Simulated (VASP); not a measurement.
Set up this calculation in VASP 6.6.1, as the native input.

```
Task                   : single point
Functional             : PBE
Potentials or basis    : VASP PAW PBE potentials, release 64 (Nd_3, Be, Cl), 4f in core
Cutoff                 : 600 eV
k mesh                 : 4 × 4 × 4
Occupations            : gaussian, width 0.1 eV
Spin                   : no spin polarisation
Dipole correction      : no
Mended                 : yes
Further INCAR settings : ALGO = Normal; EDIFF = 1e-06; NBANDS = 29
```

The structure of Nd3BeCl lies in POSCAR:

```
Nd3BeCl
1.0
    4.9095188100      0.0000000000      0.0000000000
    0.0000000000      4.9095188100      0.0000000000
    0.0000000000      0.0000000000      4.9095188100
Nd Be Cl
3 1 1
Direct
    0.0000000000      0.5000000000      0.5000000000
    0.5000000000      0.0000000000      0.5000000000
    0.5000000000      0.5000000000      0.0000000000
    0.0000000000      0.0000000000      0.0000000000
    0.5000000000      0.5000000000      0.5000000000
```

The cell was built from a structure type or drawn by symmetry, and may not be a known phase.

One way to write it, as run:

INCAR

```
SYSTEM = Nd3BeCl
PREC = Accurate
ENCUT = 600
EDIFF = 1E-6
ISMEAR = 0
SIGMA = 0.1
LREAL = .FALSE.
LASPH = .TRUE.
NELM = 200
ALGO = Normal
ISIF = 2
LWAVE = .FALSE.
LCHARG = .FALSE.
GGA = PE
NBANDS = 29
GGA_COMPAT = .FALSE.
LMAXMIX = 6
```

KPOINTS

```
Automatic mesh
0
G
  4 4 4
  0 0 0
```

Potentials or basis: VASP PAW PBE potentials, release 64 (Nd_3, Be, Cl), 4f in core.

Command:

```bash
$ cat potpaw_PBE.64/Nd_3/POTCAR potpaw_PBE.64/Be/POTCAR potpaw_PBE.64/Cl/POTCAR > POTCAR
$ mpirun -np 1 vasp_std > vasp.out
```

Results of the run:

```json
{
 "Pressure": "19.9 GPa",
 "Band gap on the k mesh": "zero (bands 21 and 22 overlap by 1.71 eV)"
}
```

Caveat: the cell stands under pressure; spin-orbit coupling is left out, which moves the levels of the heavy elements; the 4f electrons are frozen in the core, so they carry no moment and show no levels; the run has no spin polarisation.

Wall time 21 s on 1 thread of Intel(R) Xeon(R) 6975P-C (Granite Rapids), on a shared host, peak memory 0.25 GiB.
